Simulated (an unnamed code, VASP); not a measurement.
**One calculation of ScSi2, two programs**

The input INCAR:

```
SYSTEM = ScSi2
PREC = Accurate
ENCUT = 500
EDIFF = 1E-6
ISMEAR = 0
SIGMA = 0.1
LREAL = .False.
LASPH = .True.
NELM = 120
ALGO = Normal
ISIF = 2
LWAVE = .False.
LCHARG = .False.
GGA = PE
NBANDS = 16
GGA_COMPAT = .False.
```

KPOINTS

```
Automatic mesh
0
Gamma
  6 6 6
  0 0 0
```

The input POSCAR:

```
ScSi2
1.0
    3.6599987106      0.0000000000      0.0000000000
   -1.8299993553      3.1696518612      0.0000000000
    0.0000000000      0.0000000000      3.8700000000
Sc Si
1 2
Direct
    0.0000000000      0.0000000000      0.0000000000
    0.3333333333      0.6666666667      0.5000000000
    0.6666666667      0.3333333333      0.5000000000
```

Input for the unnamed code:

```yaml
crystal:
  lattice:
    - [3.6599987106, 0.0, 0.0]
    - [-1.8299993553, 3.1696518612, 0.0]
    - [0.0, 0.0, 3.87]
  atoms:
    - { symbol: Sc, position: [0.0, 0.0, 0.0] }
    - { symbol: Si, position: [0.3333333333, 0.6666666667, 0.5] }
    - { symbol: Si, position: [0.6666666667, 0.3333333333, 0.5] }
basis:
  ecutwfc: 420
kpoints:
  mp_grid: { grid: [6, 6, 6] }
hamiltonian:
  xc: pbe
scf:
  occupations: { method: gaussian, width: 0.1 }
  lower_state_search: "off"
output:
  forces: true
  stress: true
  eigenvalues: true
```

Alike in both runs: task single point; functional PBE; k mesh 6 × 6 × 6; occupations gaussian, width 0.1 eV; no spin polarisation.

```csv
,VASP,unnamed code
version,VASP 6.6.1,unnamed code
potentials or method,"VASP PAW PBE potentials, release 64 (Sc_sv, Si)","scalar-relativistic, plane waves, PAW"
plane-wave cutoff (eV),500,420
valence electrons in the cell,19,19
```

VASP gave:

| Property | Result |
| --- | --- |
| gap on the k mesh at the Fermi level (eV) | none |
| pressure (GPa) | 25.2 |
| traceless stress, the component that is largest in VASP (GPa) | -23.79 |

**Question.** What did the unnamed code give for the same quantities?

**Answer.** gap on the k mesh at the Fermi level (eV): none; pressure (GPa): 25.2; traceless stress, the component that is largest in VASP (GPa): -23.96.

A gap of «none» marks a metal or a gap that the smearing closes.

Cost of the runs:

- unnamed code: 1.4 s of wall time on 1 thread of an Arm Neoverse V1, started by `dft run input.yaml --threads 1 --pin off --max-ram 2560MiB --backend cpu --events-out ev --progress --plain --runs-dir out`.

Each time is that of a single run on a host shared with other jobs, which can slow it. A time includes anything else that the run computed. The unnamed code was a development build. These times show the scale of the cost.
